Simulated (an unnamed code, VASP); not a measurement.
# Two plane-wave programs on TiAu

```xyz
2
Lattice="3.2654 0.0000 0.0000 0.0000 3.2654 0.0000 0.0000 0.0000 3.2654" Properties=species:S:1:pos:R:3 pbc="T T T"
Ti    1.6327    1.6327    1.6327
Au    0.0000    0.0000    0.0000
```

Alike in both runs: functional r2SCAN; k mesh 10 × 10 × 10; occupations fermi-dirac, width 0.1 eV; no spin polarisation.

The unnamed code relaxed the structure, and its values are those at the end. VASP's run is a single point on that final structure, the one shown.

```csv
,VASP,unnamed code
version,VASP 6.6.1,unnamed code
potentials or method,"VASP PAW PBE potentials, release 64 (Ti_sv, Au_sv_GW)",PAW plane waves
plane-wave cutoff (eV),590,500
valence electrons in the cell,31,31
```

VASP gave:

| Quantity | Value |
| --- | --- |
| pressure (GPa) | -2.7 |

Which values does the unnamed code return?

Pressure (GPa): -3.0.

VASP's potentials were made for PBE, not for r2SCAN. The unnamed code's warnings: stress scf threshold loose.

Spin-orbit coupling is off throughout.

Cost of the runs:

|  | unnamed code | VASP |
| --- | --- | --- |
| wall time | 7 s | not given |
| run on | 2 threads | 1 core |
| processor | Arm Neoverse V1 | Intel Xeon Platinum 8259CL (Skylake/Cascade Lake) |
| launch command | `dft run input.yaml --threads 2 --pin off --max-ram 5632MiB --backend cpu --events-out ev --progress --plain --runs-dir out` | `mpirun -np 1 vasp_std > vasp.out` |

Each run was timed once on a host shared with other jobs, which can slow it. The unnamed code's time covers its whole relaxation. The unnamed code was a development build.
